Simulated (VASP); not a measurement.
# Sn2HgS4 (Fd-3m) in VASP: single point with PBE

Aim: the single point of Sn2HgS4 with PBE.

Program: VASP 6.6.1. These are calculated values, not measurements. Logs are shortened: lines on timing, memory, paths and dates and some standing lists are left out, and cuts for length are marked.

## 1. The cell of the first run

It takes space group Fd-3m (No. 227, cubic). The conventional cell has a = 10.740 Å, b = 10.740 Å, c = 10.740 Å, α = 90.00°, β = 90.00°, γ = 90.00°. Within 3.4 Å of Hg (site symmetry -43m) lie 4 S at 2.57 Å. Sn (site symmetry -3m) has 6 S at 2.55 Å within 3.4 Å. S (site symmetry 3m) has 3 Sn at 2.55 Å and 1 Hg at 2.57 Å and 3 S at 3.40 Å within 3.5 Å.

## 2. Single point, PBE

Contents of INCAR:

```
SYSTEM = Sn2HgS4
PREC = Accurate ; ENCUT = 500
EDIFF = 1E-6 ; ISMEAR = -1
SIGMA = 0.1 ; LREAL = .FALSE.
LASPH = .TRUE. ; NELM = 120
ALGO = Normal ; ISIF = 2
LWAVE = .FALSE. ; LCHARG = .TRUE.
GGA = PE ; LELF = .TRUE.
LVHAR = .TRUE. ; NBANDS = 77
GGA_COMPAT = .FALSE.
```

Contents of KPOINTS:

```
Automatic mesh
0
G
  6 6 6
  0 0 0
```

Contents of POSCAR:

```
Sn2HgS4
1.0
    0.0000000000      5.3700160000      5.3700160000
    5.3700160000      0.0000000000      5.3700160000
    5.3700160000      5.3700160000      0.0000000000
Hg Sn S
2 4 8
Direct
    0.0000000000      0.0000000000      0.0000000000
    0.2500000000      0.2500000000      0.2500000000
    0.6250000000      0.6250000000      0.6250000000
    0.1250000000      0.6250000000      0.6250000000
    0.6250000000      0.6250000000      0.1250000000
    0.6250000000      0.1250000000      0.6250000000
    0.3880000000      0.3880000000      0.3880000000
    0.4140000000      0.8620000000      0.8620000000
    0.3880000000      0.3880000000      0.8360000000
    0.8620000000      0.4140000000      0.8620000000
    0.8360000000      0.3880000000      0.3880000000
    0.8620000000      0.8620000000      0.8620000000
    0.3880000000      0.8360000000      0.3880000000
    0.8620000000      0.8620000000      0.4140000000
```

Potentials or basis: VASP PAW PBE potentials, release 64 (Hg, Sn_d, S).

Command:

```sh
$ cat potpaw_PBE.64/Hg/POTCAR potpaw_PBE.64/Sn_d/POTCAR potpaw_PBE.64/S/POTCAR > POTCAR
$ mpirun -np 1 vasp_std > vasp.out
```

OUTCAR:

```text
SYSTEM = Sn2HgS4
   PREC = Accurate
   ENCUT = 500
   EDIFF = 1E-6
   ISMEAR = -1
   LREAL = .FALSE.
   LASPH = .TRUE.
   NELM = 120
   ISIF = 2
   GGA = PE

 ion  position               nearest neighbor table
   1  0.000  0.000  0.000-  12 2.57  10 2.57   8 2.57  14 2.57
   2  0.250  0.250  0.250-   7 2.57   9 2.57  11 2.57  13 2.57
   3  0.625  0.625  0.625-   8 2.55   9 2.55  10 2.55  11 2.55  13 2.55  14 2.55
   4  0.125  0.625  0.625-   9 2.55  10 2.55  13 2.55  14 2.55   7 2.55  12 2.55
   5  0.625  0.625  0.125-   8 2.55  10 2.55  11 2.55  13 2.55  12 2.55   7 2.55
   6  0.625  0.125  0.625-   8 2.55   9 2.55  11 2.55  14 2.55  12 2.55   7 2.55
   7  0.388  0.388  0.388-   4 2.55   5 2.55   6 2.55   2 2.57
   8  0.414  0.862  0.862-   5 2.55   6 2.55   3 2.55   1 2.57
   9  0.388  0.388  0.836-   4 2.55   6 2.55   3 2.55   2 2.57
  10  0.862  0.414  0.862-   4 2.55   5 2.55   3 2.55   1 2.57
  11  0.836  0.388  0.388-   5 2.55   6 2.55   3 2.55   2 2.57
  12  0.862  0.862  0.862-   4 2.55   5 2.55   6 2.55   1 2.57
  13  0.388  0.836  0.388-   4 2.55   5 2.55   3 2.55   2 2.57
  14  0.862  0.862  0.414-   4 2.55   6 2.55   3 2.55   1 2.57

  LATTYP: Found a face centered cubic cell.
 ALAT       =    10.7400320000

  Lattice vectors:

 A1 = (   0.0000000000,   5.3700160000,   5.3700160000)
 A2 = (   5.3700160000,   0.0000000000,   5.3700160000)
 A3 = (   5.3700160000,   5.3700160000,   0.0000000000)

Analysis of symmetry for initial positions (statically):
=====================================================================
 Subroutine PRICEL returns:
 Original cell was already a primitive cell.

 Routine SETGRP: Setting up the symmetry group for a
 face centered cubic supercell.

 Subroutine GETGRP returns: Found 48 space group operations
 (whereof 24 operations were pure point group operations)
 out of a pool of 48 trial point group operations.

The static configuration has the point symmetry T_d .
 The point group associated with its full space group is O_h .

Analysis of symmetry for dynamics (positions and initial velocities):
=====================================================================
 Subroutine PRICEL returns:
 Original cell was already a primitive cell.

 Routine SETGRP: Setting up the symmetry group for a
 face centered cubic supercell.

 Subroutine GETGRP returns: Found 48 space group operations
 (whereof 24 operations were pure point group operations)
 out of a pool of 48 trial point group operations.

The dynamic configuration has the point symmetry T_d .
[... 130 lines left out ...]
   ISMEAR =    -1;   SIGMA  =   0.10  broadening in eV -4-tet -1-fermi 0-gaus
   EFERMI_NEDOS =   21; number of points for ismear=-14 and -15
   IALGO  =     38    algorithm
   IMIX   =      4    mixing-type and parameters
     AMIX     =   0.40;   BMIX     =  1.00
     AMIX_MAG =   1.60;   BMIX_MAG =  1.00
  volume/ion in A,a.u.               =      22.12       149.29
  Fermi-wavevector in a.u.,A,eV,Ry     =   1.219437  2.304401 20.232213  1.487026
  Thomas-Fermi vector in A             =   2.354689
   LORBIT       =      0    0 simple, 1 ext, 2 COOP (PROOUT), +10 PAW based schemes
   GGA     = PE    functional components
   LHFCALC =     F    Hartree Fock is set to
   AEXX    =    0.0000 exact exchange contribution
   IVDW    =     0    specifies the selected vdW correction
   LEPSILON=     F    determine dielectric tensor
   LRPA    =     F    only Hartree local field effects (RPA)
 non-spin polarized calculation
  energy-cutoff  :      500.00
  volume of cell :      309.71
 maximum number of plane-waves:      7896
   NGX = 27   NGY = 27   NGZ = 27

 number of electron     127.9999958 magnetization

 Free energy of the ion-electron system (eV)
  ---------------------------------------------------
  ext. energy  EPLUGINS =         0.00000000
  ---------------------------------------------------
  free energy    TOTEN  =       -49.49051033 eV

  energy without entropy =      -49.17718385  energy(sigma->0) =      -49.33384709

 E-fermi :   6.6970     XC(G=0):  -9.8854

 val. band max:        6.6797799144   @ k =  -0.3333   0.1667   0.0000
 cond. band min:       6.7058471896   @ k =   0.5000   0.1667   0.0000
 fundamental gap:      0.0260672752
 Fermi energy:         6.6969869593

 k-point     1 :       0.0000    0.0000    0.0000
  band No.  band energies     occupation
      1     -15.9013      2.00000
      2     -15.9013      2.00000
      3     -15.9013      2.00000
      4     -15.8229      2.00000
      5     -15.8229      2.00000
      6     -15.7960      2.00000
[... 1253 lines left out ...]
     75      10.5898      0.00000
     76      10.5899      0.00000
 [bands above 76 left out]

------------------------ aborting loop because EDIFF is reached ----------------------------------------

  FORCE on cell =-STRESS in cart. coord.  units (eV):
  Direction    XX          YY          ZZ          XY          YZ          ZX
  --------------------------------------------------------------------------------------
  -------------------------------------------------------------------------------------
  Total       25.8694800     25.8694800     25.8694800     -0.0000000     -0.0000000     -0.0000000
  in kB      133.8263235    133.8263235    133.8263235     -0.0000000     -0.0000000     -0.0000000
  external PRESSURE =     133.8263235 kB  Pullay stress =       0.0000000 kB

 VOLUME and BASIS-vectors are now :
 -----------------------------------------------------------------------------
  energy-cutoff  :      500.00
  volume of cell :      309.71
      direct lattice vectors                 reciprocal lattice vectors
     0.000000000  5.370016000  5.370016000    -0.093109592  0.093109592  0.093109592
     5.370016000  0.000000000  5.370016000     0.093109592 -0.093109592  0.093109592
     5.370016000  5.370016000  0.000000000     0.093109592  0.093109592 -0.093109592

 POSITION                                       TOTAL-FORCE (eV/Angst)
 -----------------------------------------------------------------------------------
      0.00000      0.00000      0.00000         0.000000      0.000000      0.000000
      2.68501      2.68501      2.68501         0.000000      0.000000      0.000000
      6.71252      6.71252      6.71252         0.000000      0.000000      0.000000
      6.71252      4.02751      4.02751         0.000000      0.000000      0.000000
      4.02751      4.02751      6.71252         0.000000      0.000000      0.000000
      4.02751      6.71252      4.02751         0.000000      0.000000      0.000000
      4.16713      4.16713      4.16713        -0.989020     -0.989020     -0.989020
      9.25791      6.85214      6.85214         0.989020     -0.989020     -0.989020
      6.57290      6.57290      4.16713         0.989020      0.989020     -0.989020
      6.85214      9.25791      6.85214        -0.989020      0.989020     -0.989020
      4.16713      6.57290      6.57290        -0.989020      0.989020      0.989020
      9.25791      9.25791      9.25791         0.989020      0.989020      0.989020
      6.57290      4.16713      6.57290         0.989020     -0.989020      0.989020
      6.85214      6.85214      9.25791        -0.989020     -0.989020      0.989020
 -----------------------------------------------------------------------------------
    total drift:                                0.000000      0.000000      0.000000

  FREE ENERGIE OF THE ION-ELECTRON SYSTEM (eV)
  ---------------------------------------------------
  free  energy   TOTEN  =       -49.4905103274 eV

  energy  without entropy=      -49.1771838498  energy(sigma->0) =      -49.33384709
```

stdout:

```text
POSCAR found type information on POSCAR HgSnS
 POSCAR found :  3 types and      14 ions
 scaLAPACK will be used
 LDA part: xc-table for (Slater+PW92), standard interpolation
 POSCAR, INCAR and KPOINTS ok, starting setup
 FFT: planning ... GRIDC
 FFT: planning ... GRID_SOFT
 FFT: planning ... GRID
 WAVECAR not read
 entering main loop
```

Wall time 20 min (1 thread of Intel Xeon 8259CL, shared host); peak memory 0.61 GiB.

What came out:

```yaml
Free_energy: -49.4905 eV
Pressure: 13.4 GPa
Largest_force: 1.713 eV/Å
Band_gap_on_the_k_mesh: zero (bands 64 and 65 overlap by 1.09 eV)
```

Forces in eV/Å, atoms in the order of the input:
```
Hg   0.000  0.000  0.000
Hg   0.000  0.000  0.000
Sn   0.000  0.000  0.000
Sn   0.000  0.000  0.000
Sn   0.000  0.000  0.000
Sn   0.000  0.000  0.000
S   -0.989 -0.989 -0.989
S    0.989 -0.989 -0.989
S    0.989  0.989 -0.989
S   -0.989  0.989 -0.989
S   -0.989  0.989  0.989
S    0.989  0.989  0.989
S    0.989 -0.989  0.989
S   -0.989 -0.989  0.989
```

Levels at points of the mesh, in eV from the Fermi level:
| k point | band 60 | band 61 | band 62 | band 63 | band 64 | band 65 | band 66 | band 67 | band 68 | band 69 |
| --- | --- | --- | --- | --- | --- | --- | --- | --- | --- | --- |
| (0.00, 0.00, 0.00) | -2.67 | -2.67 | -2.67 | -2.24 | -0.98 | -0.82 | -0.82 | -0.82 | 0.04 | 1.27 |
| (0.50, 0.00, 0.00) | -2.67 | -2.60 | -2.60 | -0.20 | -0.12 | -0.03 | -0.03 | 0.19 | 0.56 | 2.20 |
| (0.50, 0.50, 0.00) | -2.72 | -2.68 | -2.68 | 0.20 | 0.20 | 0.45 | 0.45 | 1.23 | 1.23 | 2.62 |

Caveat: the cell stands under pressure; spin-orbit coupling is left out, which moves the levels of the heavy elements; forces of over 1 eV/Å act on the atoms, so gaps and moduli don't describe the material at rest.

The gap in the log of VASP goes by the Fermi energy; the results here count the filled bands.